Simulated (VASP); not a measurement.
**LuH3: single point with PBEsol+D3(BJ)**

Crystal: LuH3.

```
Lu H
1.0
    -1.67408    1.67408    2.78220
     1.67408   -1.67408    2.78220
     1.67408    1.67408   -2.78220
Lu H
1 3
Direct
  0.00000 0.00000 0.00000
  0.75000 0.25000 0.50000
  0.25899 0.75899 0.50000
  0.50000 0.50000 0.00000
```

```
Program                : VASP 6.6.1
Task                   : single point
Functional             : PBEsol
Dispersion             : D3(BJ)
Potentials or basis    : VASP PAW PBE potentials, release 64 (Lu, H)
Cutoff                 : 520 eV
k mesh                 : 11 × 11 × 11
Occupations            : fermi-dirac, width 0.15 eV
Spin                   : no spin polarisation
Dipole correction      : no
Further INCAR settings : ALGO = Normal; EDIFF = 1e-07; NBANDS = 22
```

The pressure is -6.0 GPa and the largest force is 0.180 eV/Å. The band gap on the k mesh is zero (bands 14 and 15 overlap by 0.16 eV) and the dispersion energy per atom is -0.166 eV.

Forces on the atoms (eV/Å):
```
Lu   0.000  0.000  0.062
H    0.000  0.000  0.046
H    0.000  0.000 -0.180
H    0.000  0.000  0.072
```

Stress tensor (GPa, compression positive):
```
-5.89  0.00  0.00
 0.00 -5.52  0.00
 0.00  0.00 -6.63
```

Levels at points of the mesh, in eV from the Fermi level:
| k point | band 12 | band 13 | band 14 | band 15 | band 16 | band 17 |
| --- | --- | --- | --- | --- | --- | --- |
| (0.00, 0.00, 0.00) | -5.28 | -0.64 | -0.12 | 0.18 | 1.37 | 1.39 |

Run time: 91 s on 1 thread of Intel(R) Xeon(R) Platinum 8559C (Emerald Rapids) (shared host), peak memory 0.29 GiB.

Caveat: the cell stands under tension; the PAW data sets were made with another functional, which shifts forces and pressure a little; spin-orbit coupling is left out, which moves the levels of the heavy elements.
